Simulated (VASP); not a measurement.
A run of VASP 6.6.1 is set up as follows.

The input INCAR:

```
ALGO     = Normal         # electronic algorithm
EDIFF    = 1E-7           # SCF threshold, eV
EDIFFG   = -0.002         # ionic threshold
ENCUT    = 500            # plane-wave cutoff, eV
GGA      = PS             # functional
GGA_COMPAT= F            
IBRION   = 2              # ionic algorithm
ISIF     = 3              # what is computed and relaxed
ISMEAR   = -1             # smearing method
LASPH    = T              # aspherical terms in the spheres
LCHARG   = F              # write CHGCAR
LREAL    = F              # projectors in reciprocal space
LWAVE    = F              # write WAVECAR
NELM     = 120            # most SCF steps
NELMIN   = 4            
NSW      = 100            # ionic steps
PREC     = Accurate       # precision mode
SIGMA    = 0.1            # smearing width, eV
```

The input KPOINTS:

```
k-points
0
Gamma
  10 10 10
```

The input POSCAR:

```
GaSb
1.0
    3.0590000000      3.0590000000      0.0000000000
   -3.0590000000      3.0590000000      0.0000000000
    0.0000000000      3.0590000000      3.0590000000
Ga Sb
1 1
Direct
    0.0000000000      0.0000000000      0.0000000000
    0.7500000000      0.2500000000      0.5000000000
```

Potentials or basis: VASP PAW PBE potentials, release 64 (Ga_d, Sb).

Run with:

```sh
$ cat potpaw_PBE.64/Ga_d/POTCAR potpaw_PBE.64/Sb/POTCAR > POTCAR
$ mpirun -np 1 vasp_std > vasp.out
```

(1) Estimate the space group after relaxing (to 0.1 Å).

(2) What does it give for the band gap on the k mesh?

(3) Predict the relaxed volume.

## Answers

(1) F-43m (No. 216).

(2) zero (filled and empty bands touch).

(3) 28.59 Å³/atom.

Caveat: semilocal functionals underestimate gaps, and a narrow one can read as zero; the PAW data sets were made with another functional, which shifts forces and pressure a little; spin-orbit coupling is left out, which moves the levels of the heavy elements.

Cost: the PBEsol cell relaxation behind this (2 atoms in its input) took 29 s (wall time) on one MPI rank of Intel Xeon 8481C. The host was shared with other jobs, which can slow a run.
